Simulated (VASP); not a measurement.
Write the native input for VASP 6.6.1 that does the following.

```yaml
Task: single point
Functional: r2SCAN
Potentials_or_basis: VASP PAW PBE potentials, release 64 (Mg, S)
Cutoff: 520 eV
k_mesh: 8 × 8 × 8
Occupations: gaussian, width 0.01 eV
Spin: no spin polarisation
Dipole_correction: no
Further_INCAR_settings: ALGO = Normal; EDIFF = 1e-06; NBANDS = 11
```

Crystal: MgS.

```
Mg S
1.0
     0.00000    2.76605    2.76605
     2.76605    0.00000    2.76605
     2.76605    2.76605    0.00000
Mg S
1 1
Cartesian
  0.0000 0.0000 0.0000
  1.3830 1.3830 1.3830
```

This cell differs from its parent crystal: strain -2.3%.

These files were run (other wordings do the same):

POSCAR

```
MgS
1.0
    0.0000000000      2.7660497593      2.7660497593
    2.7660497593      0.0000000000      2.7660497593
    2.7660497593      2.7660497593      0.0000000000
Mg S
1 1
Direct
    0.0000000000      0.0000000000      0.0000000000
    0.2500000000      0.2500000000      0.2500000000
```

INCAR.step1

```
PREC = Accurate
ENCUT = 520
ISMEAR = 0
SIGMA = 0.01
LREAL = False
LASPH = True
NELM = 100
NBANDS = 11
GGA = PE
ALGO = Normal
EDIFF = 1E-4
LWAVE = True
LCHARG = False
```

INCAR.step2

```
PREC = Accurate
ENCUT = 520
EDIFF = 1E-6
ISMEAR = 0
SIGMA = 0.01
LREAL = False
LASPH = True
NELM = 100
ALGO = Normal
ISIF = 2
LWAVE = False
LCHARG = False
METAGGA = R2SCAN
LMIXTAU = True
NBANDS = 11
ISTART = 1
```

KPOINTS

```
regular mesh
0
Gamma
  8 8 8
```

Potentials or basis: VASP PAW PBE potentials, release 64 (Mg, S).

Run with:

```sh
$ cat potpaw_PBE.64/Mg/POTCAR potpaw_PBE.64/S/POTCAR > POTCAR
$ cp INCAR.step1 INCAR
$ mpirun -np 1 vasp_std > vasp.out
$ cp INCAR.step2 INCAR
$ mpirun -np 1 vasp_std > vasp.out
```

It gave:

```json
{
 "Pressure": "4.5 GPa",
 "Band gap on the k mesh": "4.26 eV (least direct gap 4.51 eV)"
}
```

Caveat: the cell differs from its parent crystal (strain -2.3%); the cell stands under pressure; the structure was generated, so it needn't be the stable form of MgS; the PAW data sets were made with another functional, which shifts forces and pressure a little.

Run time: 2.1 min on 1 thread of Intel Xeon 8259CL (shared host), peak memory 0.17 GiB.
